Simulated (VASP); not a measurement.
# B (Fm-3m) in VASP: further runs

B is run at these levels: LDA; tasks: single point, relaxation of cell and atoms.

All numbers are computed with VASP 6.6.1; they aren't measurements. Logs are shortened: lines on timing, memory, paths and dates and some standing lists are left out, and cuts for length are marked.

## Step 1: The cell of the first run

Symmetry: Fm-3m, No. 225, cubic system. Conventional cell: a = 2.414 Å, b = 2.414 Å, c = 2.414 Å, α = 90.00°, β = 90.00°, γ = 90.00°. Within 2.3 Å of B (site symmetry m-3m) lie 12 B at 1.71 Å.

This isn't the form of B at room conditions, which is rhombohedral.

## Step 2: Single point, LDA

The input, INCAR:

```
PREC = Accurate
ENCUT = 500
EDIFF = 1E-6
ISMEAR = -1
SIGMA = 0.08
LREAL = False
LASPH = True
NELM = 120
ALGO = Normal
ISIF = 2
LWAVE = False
LCHARG = False
NBANDS = 8
GGA_COMPAT = False
```

The input, KPOINTS:

```
regular mesh
0
Gamma
  26 26 26
```

The input, POSCAR:

```
B
1.0
    0.0000000000      1.2067754465      1.2067754465
    1.2067754465      0.0000000000      1.2067754465
    1.2067754465      1.2067754465      0.0000000000
B
1
Direct
    0.0000000000      0.0000000000      0.0000000000
```

Potentials or basis: VASP PAW LDA potentials, release 64 (B).

The run is started by

```console
> cat potpaw_LDA.64/B/POTCAR > POTCAR
> mpirun -np 1 vasp_std > vasp.out
```

OUTCAR:

```text
PREC = Accurate
   ENCUT = 500
   EDIFF = 1E-6
   ISMEAR = -1
   LREAL = False
   LASPH = True
   NELM = 120
   ISIF = 2

 ion  position               nearest neighbor table
   1  0.000  0.000  0.000-

  LATTYP: Found a face centered cubic cell.
 ALAT       =     2.4135508930

  Lattice vectors:

 A1 = (   0.0000000000,   1.2067754465,   1.2067754465)
 A2 = (   1.2067754465,   0.0000000000,   1.2067754465)
 A3 = (   1.2067754465,   1.2067754465,   0.0000000000)

Analysis of symmetry for initial positions (statically):
=====================================================================
 Subroutine PRICEL returns:
 Original cell was already a primitive cell.

 Routine SETGRP: Setting up the symmetry group for a
 face centered cubic supercell.

 Subroutine GETGRP returns: Found 48 space group operations
 (whereof 48 operations were pure point group operations)
 out of a pool of 48 trial point group operations.

The static configuration has the point symmetry O_h .

Analysis of symmetry for dynamics (positions and initial velocities):
=====================================================================
 Subroutine PRICEL returns:
 Original cell was already a primitive cell.

 Routine SETGRP: Setting up the symmetry group for a
 face centered cubic supercell.

 Subroutine GETGRP returns: Found 48 space group operations
 (whereof 48 operations were pure point group operations)
 out of a pool of 48 trial point group operations.

The dynamic configuration has the point symmetry O_h .

 Subroutine INISYM returns: Found 48 space group operations
 (whereof 48 operations are pure point group operations),
 and found     1 'primitive' translations

----------------------------------------------------------------------------------------

                                     Primitive cell

  volume of cell :       3.5149

  direct lattice vectors                    reciprocal lattice vectors
     0.000000000  1.206775447  1.206775447    -0.414327290  0.414327290  0.414327290
     1.206775447  0.000000000  1.206775447     0.414327290 -0.414327290  0.414327290
     1.206775447  1.206775447  0.000000000     0.414327290  0.414327290 -0.414327290

  length of vectors
     1.706638203  1.706638203  1.706638203     0.717635917  0.717635917  0.717635917

  position of ions in fractional coordinates (direct lattice)
     0.000000000  0.000000000  0.000000000

  ion indices of the primitive-cell ions
   primitive index   ion index
                 1           1

----------------------------------------------------------------------------------------

 KPOINTS: regular mesh

Automatic generation of k-mesh.
 Grid dimensions read from file:
 generate k-points for:   26   26   26

 Generating k-lattice:

  Cartesian coordinates                     Fractional coordinates (reciprocal lattice)
    -0.015935665  0.015935665  0.015935665     0.038461538  0.000000000  0.000000000
     0.015935665 -0.015935665  0.015935665     0.000000000  0.038461538  0.000000000
     0.015935665  0.015935665 -0.015935665     0.000000000  0.000000000  0.038461538

  Length of vectors
     0.027601381  0.027601381  0.027601381

  Shift w.r.t. Gamma in fractional coordinates (k-lattice)
     0.000000000  0.000000000  0.000000000

 Subroutine IBZKPT returns following result:
 ===========================================

 Found    511 irreducible k-points:

 Following reciprocal coordinates:
            Coordinates               Weight
  0.000000  0.000000  0.000000      1.000000
  0.038462  0.000000  0.000000      8.000000
  0.076923  0.000000  0.000000      8.000000
  0.115385  0.000000  0.000000      8.000000
  0.153846  0.000000  0.000000      8.000000
  0.192308  0.000000  0.000000      8.000000
[... 16 lines left out ...]
  0.346154  0.038462  0.000000     24.000000
  0.384615  0.038462  0.000000     24.000000
 [... further k-points ...]
   k-points           NKPTS =    511   k-points in BZ     NKDIM =    511   number of bands    NBANDS=      8
   number of dos      NEDOS =    301   number of ions     NIONS =      1
   total plane-waves  NPLWV =   1728
   dimension x,y,z NGX =    12 NGY =   12 NGZ =   12
   dimension x,y,z NGXF=    24 NGYF=   24 NGZF=   24
   ions per type =               1
   NGX,Y,Z   is equivalent  to a cutoff of  11.69, 11.69, 11.69 a.u.
   NGXF,Y,Z  is equivalent  to a cutoff of  23.38, 23.38, 23.38 a.u.
 SYSTEM =  unknown system
   PREC   = accura    normal or accurate (medium, high low for compatibility)
   ISTART =      0    job   : 0-new  1-cont  2-samecut
   ICHARG =      2    charge: 1-file 2-atom 10-const
   ISPIN  =      1    spin polarized calculation?
   LNONCOLLINEAR =      F non collinear calculations
   LSORBIT =      F    spin-orbit coupling
   LASPH  =      T    aspherical Exc in radial PAW
   ENCUT  =  500.0 eV  36.75 Ry    6.06 a.u.   3.11  3.11  3.11*2*pi/ulx,y,z
   NELM   =    120;   NELMIN=  2; NELMDL= -5     # of ELM steps
   EDIFF  = 0.1E-05   stopping-criterion for ELM
   LREAL  =      F    real-space projection
   EDIFFG = 0.1E-04   stopping-criterion for IOM
   NSW    =      0    number of steps for IOM
   IBRION =     -1    ionic relax: 0-MD 1-quasi-New 2-CG
   NFREE  =      0    steps in history (QN), initial steepest desc. (CG)
   ISIF   =      2    stress and relaxation
   ISYM   =      2    0-nonsym 1-usesym 2-fastsym
   POTIM  = 0.5000    time-step for ionic-motion
   TEBEG  =    0.0;   TEEND  =   0.0 temperature during run
   PSTRESS=    0.0 pullay stress
   NELECT =       3.0000    total number of electrons
   NUPDOWN=      -1.0000    fix difference up-down
   EMIN   =  10.00;   EMAX   =-10.00  energy-range for DOS
   EFERMI =   0.00;   METHOD = LEGACY
   ISMEAR =    -1;   SIGMA  =   0.08  broadening in eV -4-tet -1-fermi 0-gaus
   EFERMI_NEDOS =   21; number of points for ismear=-14 and -15
   IALGO  =     38    algorithm
   IMIX   =      4    mixing-type and parameters
     AMIX     =   0.40;   BMIX     =  1.00
     AMIX_MAG =   1.60;   BMIX_MAG =  1.00
  volume/ion in A,a.u.               =       3.51        23.72
  Fermi-wavevector in a.u.,A,eV,Ry     =   1.552907  2.934569 32.810724  2.411520
  Thomas-Fermi vector in A             =   2.657215
   LORBIT       =      0    0 simple, 1 ext, 2 COOP (PROOUT), +10 PAW based schemes
   GGA     = CA    functional components
   LHFCALC =     F    Hartree Fock is set to
   AEXX    =    0.0000 exact exchange contribution
   IVDW    =     0    specifies the selected vdW correction
   LEPSILON=     F    determine dielectric tensor
   LRPA    =     F    only Hartree local field effects (RPA)
 non-spin polarized calculation
  energy-cutoff  :      500.00
  volume of cell :        3.51
 maximum number of plane-waves:        97
   NGX =  7   NGY =  7   NGZ =  7

 number of electron       3.0000000 magnetization

 Free energy of the ion-electron system (eV)
  ---------------------------------------------------
  ext. energy  EPLUGINS =         0.00000000
  ---------------------------------------------------
  free energy    TOTEN  =        -4.54827457 eV

  energy without entropy =       -4.54505724  energy(sigma->0) =       -4.54666590

 E-fermi :  18.3267     XC(G=0): -15.3454

 val. band max:       18.2928195753   @ k =  -0.4231   0.4615   0.0385
 cond. band min:      18.3344488884   @ k =  -0.3846   0.5000   0.1154
 fundamental gap:      0.0416293131
 Fermi energy:        18.3266886109

 k-point     1 :       0.0000    0.0000    0.0000
  band No.  band energies     occupation
      1      -7.4623      2.00000
      2      43.1522      0.00000
      3      43.1522      0.00000
      4      43.1522      0.00000
      5      62.4203      0.00000
      6      62.4203      0.00000
      7      62.4203      0.00000
      8      66.6663      0.00000

 k-point     2 :       0.0385    0.0000    0.0000
  band No.  band energies     occupation
      1      -7.3833      2.00000
      2      42.6024      0.00000
      3      43.0286      0.00000
      4      43.0286      0.00000
      5      61.0993      0.00000
      6      62.6757      0.00000
      7      62.6757      0.00000
      8      68.7888      0.00000

 k-point     3 :       0.0769    0.0000    0.0000
  band No.  band energies     occupation
      1      -7.1462      2.00000
      2      41.0064      0.00000
      3      42.6834      0.00000
      4      42.6834      0.00000
      5      59.5823      0.00000
      6      63.3755      0.00000
      7      63.3755      0.00000
      8      72.5094      0.00000

 k-point     4 :       0.1154    0.0000    0.0000
  band No.  band energies     occupation
      1      -6.7510      2.00000
      2      38.5686      0.00000
      3      42.1808      0.00000
      4      42.1808      0.00000
      5      58.8729      0.00000
      6      64.3206      0.00000
      7      64.3206      0.00000
      8      73.6984      0.00000

 k-point     5 :       0.1538    0.0000    0.0000
  band No.  band energies     occupation
      1      -6.1978      2.00000
      2      35.5977      0.00000
      3      41.5945      0.00000
      4      41.5945      0.00000
      5      58.9038      0.00000
      6      65.0848      0.00000
      7      65.0848      0.00000
      8      71.5437      0.00000

 k-point     6 :       0.1923    0.0000    0.0000
  band No.  band energies     occupation
      1      -5.4875      2.00000
      2      32.3711      0.00000
      3      40.9877      0.00000
      4      40.9877      0.00000
      5      59.4799      0.00000
      6      65.0455      0.00000
      7      65.0455      0.00000
      8      69.4229      0.00000

 k-point     7 :       0.2308    0.0000    0.0000
  band No.  band energies     occupation
      1      -4.6225      2.00000
      2      29.0797      0.00000
      3      40.4078      0.00000
      4      40.4078      0.00000
      5      60.4285      0.00000
      6      64.0858      0.00000
      7      64.0858      0.00000
      8      67.5735      0.00000

 k-point     8 :       0.2692    0.0000    0.0000
  band No.  band energies     occupation
      1      -3.6081      2.00000
      2      25.8429      0.00000
      3      39.8852      0.00000
      4      39.8853      0.00000
      5      61.5495      0.00000
      6      62.7019      0.00000
      7      62.7019      0.00000
      8      66.1191      0.00000

 k-point     9 :       0.3077    0.0000    0.0000
  band No.  band energies     occupation
      1      -2.4551      2.00000
      2      22.7397      0.00000
      3      39.4376      0.00000
      4      39.4376      0.00000
      5      61.2847      0.00000
      6      61.2847      0.00000
      7      62.3559      0.00000
      8      65.4700      0.00000

 k-point    10 :       0.3462    0.0000    0.0000
  band No.  band energies     occupation
      1      -1.1857      2.00000
      2      19.8360      0.00000
      3      39.0733      0.00000
      4      39.0733      0.00000
      5      60.0144      0.00000
      6      60.0144      0.00000
      7      62.1593      0.00000
      8      66.2338      0.00000
[... 78 lines left out ...]
 k-point    18 :       0.1538    0.0385    0.0000
  band No.  band energies     occupation
      1      -6.3287      2.00000
      2      36.6056      0.00000
      3      40.6455      0.00000
      4      42.5665      0.00000
      5      57.8615      0.00000
      6      64.7788      0.00000
      7      66.1163      0.00000
      8      69.8887      0.00000

 k-point    19 :       0.1923    0.0385    0.0000
  band No.  band energies     occupation
      1      -5.6702      2.00000
      2      33.4631      0.00000
      3      39.9602      0.00000
      4      42.0602      0.00000
      5      58.3287      0.00000
      6      64.2180      0.00000
      7      66.4704      0.00000
      8      69.3628      0.00000

 k-point    20 :       0.2308    0.0385    0.0000
  band No.  band energies     occupation
      1      -4.8556      2.00000
      2      30.1911      0.00000
      3      39.3444      0.00000
      4      41.4945      0.00000
      5      59.0248      0.00000
      6      62.9686      0.00000
      7      65.8533      0.00000
      8      69.1063      0.00000

 k-point    21 :       0.2692    0.0385    0.0000
  band No.  band energies     occupation
      1      -3.8891      2.00000
      2      26.9337      0.00000
      3      38.8245      0.00000
      4      40.9153      0.00000
      5      59.2336      0.00000
      6      62.4013      0.00000
      7      64.5857      0.00000
      8      68.0566      0.00000

 k-point    22 :       0.3077    0.0385    0.0000
  band No.  band energies     occupation
      1      -2.7791      2.00000
      2      23.7830      0.00000
      3      38.4162      0.00000
      4      40.3521      0.00000
      5      58.4111      0.00000
      6      63.1150      0.00000
      7      63.2307      0.00000
      8      66.8486      0.00000

 k-point    23 :       0.3462    0.0385    0.0000
  band No.  band energies     occupation
      1      -1.5428      2.00000
      2      20.8073      0.00000
      3      38.1269      0.00000
      4      39.8232      0.00000
      5      57.3482      0.00000
      6      61.6904      0.00000
      7      64.4129      0.00000
      8      66.0734      0.00000

 k-point    24 :       0.3846    0.0385    0.0000
  band No.  band energies     occupation
      1      -0.2161      2.00000
      2      18.0742      1.91828
      3      37.9576      0.00000
      4      39.3388      0.00000
      5      56.4442      0.00000
      6      60.4277      0.00000
      7      64.3115      0.00000
      8      66.9997      0.00000

 [... further k-points ...]

------------------------ aborting loop because EDIFF is reached ----------------------------------------

  FORCE on cell =-STRESS in cart. coord.  units (eV):
  Direction    XX          YY          ZZ          XY          YZ          ZX
  --------------------------------------------------------------------------------------
  -------------------------------------------------------------------------------------
  Total        7.2649022      7.2649022      7.2649022     -0.0000000      0.0000000      0.0000000
  in kB     3311.5473155   3311.5473155   3311.5473155     -0.0000000      0.0000000      0.0000000
  external PRESSURE =    3311.5473155 kB  Pullay stress =       0.0000000 kB

 VOLUME and BASIS-vectors are now :
 -----------------------------------------------------------------------------
  energy-cutoff  :      500.00
  volume of cell :        3.51
      direct lattice vectors                 reciprocal lattice vectors
     0.000000000  1.206775447  1.206775447    -0.414327290  0.414327290  0.414327290
     1.206775447  0.000000000  1.206775447     0.414327290 -0.414327290  0.414327290
     1.206775447  1.206775447  0.000000000     0.414327290  0.414327290 -0.414327290

 POSITION                                       TOTAL-FORCE (eV/Angst)
 -----------------------------------------------------------------------------------
      0.00000      0.00000      0.00000        -0.000000      0.000000     -0.000000
 -----------------------------------------------------------------------------------
    total drift:                               -0.000000     -0.000000     -0.000000

  FREE ENERGIE OF THE ION-ELECTRON SYSTEM (eV)
  ---------------------------------------------------
  free  energy   TOTEN  =        -4.5482745679 eV

  energy  without entropy=       -4.5450572351  energy(sigma->0) =       -4.54666590
```

Run time: 7.1 s. Hardware: 1 thread of Intel Xeon 8481C, shared host; peak memory 0.11 GiB.

Results:

| Quantity | Value |
| --- | --- |
| Free energy | -4.5483 eV |
| Pressure | 331.2 GPa |
| Band gap on the k mesh | zero (an odd number of electrons rules out a gap without spin polarisation) |

Levels at points of the mesh, in eV from the Fermi level:
| k point | band 1 | band 2 | band 3 | band 4 | band 5 |
| --- | --- | --- | --- | --- | --- |
| (0.00, 0.00, 0.00) | -25.79 | 24.83 | 24.83 | 24.83 | 44.09 |
| (0.50, 0.00, 0.00) | -15.37 | -5.61 | 20.12 | 20.12 | 39.25 |
| (0.50, 0.50, 0.00) | -11.08 | 0.98 | 9.00 | 9.00 | 20.35 |

Caveat: the cell stands under pressure; an odd number of electrons without spin polarisation forces a metal; a magnetic or distorted state may lie lower.

## Step 3: Relaxation of cell and atoms, LDA, target pressure 330 GPa, at which the enthalpy is minimised

The input, INCAR:

```
SYSTEM = B
ALGO     = Normal         ! electronic algorithm
EDIFF    = 1E-7           ! SCF threshold, eV
EDIFFG   = -0.005         ! ionic threshold
ENCUT    = 500            ! plane-wave cutoff, eV
GGA      = CA             ! functional
GGA_COMPAT= .FALSE.      
IBRION   = 2              ! ionic algorithm
ISIF     = 3              ! what is computed and relaxed
ISMEAR   = -1             ! smearing method
LASPH    = .TRUE.         ! aspherical terms in the spheres
LCHARG   = .FALSE.        ! write CHGCAR
LREAL    = .FALSE.        ! projectors in reciprocal space
LWAVE    = .FALSE.        ! write WAVECAR
NELM     = 120            ! most SCF steps
NELMIN   = 4            
NSW      = 32             ! ionic steps
PREC     = Accurate       ! precision mode
PSTRESS  = 3300.0       
SIGMA    = 0.08           ! smearing width, eV
```

The input, KPOINTS:

```
k-points
0
G
  26 26 26
  0 0 0
```

POSCAR is that of step 2.

Potentials or basis: VASP PAW LDA potentials, release 64 (B).

The run is started by

```console
> cat potpaw_LDA.64/B/POTCAR > POTCAR
> mpirun -np 1 vasp_std > vasp.out
```

Wall time 9.2 s (1 thread of Intel Xeon 8481C, shared host); peak memory 0.11 GiB.

Results (log left out):

* Free energy: -4.5550 eV
* Relaxed volume: 3.52 Å³/atom
* Relaxed cell: a = 1.707 Å, b = 1.707 Å, c = 1.707 Å, α = 60.00°, β = 60.00°, γ = 60.00°
* Space group after relaxing (to 0.1 Å): Fm-3m (No. 225)
* Energy change on relaxing (the run minimises the enthalpy): -6.7 meV/atom
* Ionic steps: 3
* Pressure after relaxing: 330.0 GPa
* Band gap on the k mesh: zero (an odd number of electrons rules out a gap without spin polarisation)

Step by step:
| step | energy change (eV) | largest force (eV/Å) | pressure (GPa) | volume (Å³) |
| --- | --- | --- | --- | --- |
| 1 | 0.0000 | 0.0000 | 331.15 | 3.51 |
| 2 | -0.0265 | 0.0000 | 326.60 | 3.53 |
| 3 | -0.0067 | 0.0000 | 330.00 | 3.52 |

Final structure:
```
B
1.0
     0.00000    1.20715    1.20715
     1.20715    0.00000    1.20715
     1.20715    1.20715    0.00000
B
1
Direct
  0.00000 0.00000 0.00000
```

Levels at points of the mesh, in eV from the Fermi level:
| k point | band 1 | band 2 | band 3 | band 4 | band 5 |
| --- | --- | --- | --- | --- | --- |
| (0.00, 0.00, 0.00) | -25.78 | 24.81 | 24.81 | 24.81 | 44.07 |
| (0.50, 0.00, 0.00) | -15.36 | -5.61 | 20.10 | 20.10 | 39.23 |
| (0.50, 0.50, 0.00) | -11.07 | 0.97 | 9.00 | 9.00 | 20.34 |

Caveat: the cell is relaxed towards a set pressure, so the run minimises the enthalpy, not the energy; an odd number of electrons without spin polarisation forces a metal; a magnetic or distorted state may lie lower.

The gap in the log of VASP goes by the Fermi energy; the results here count the filled bands.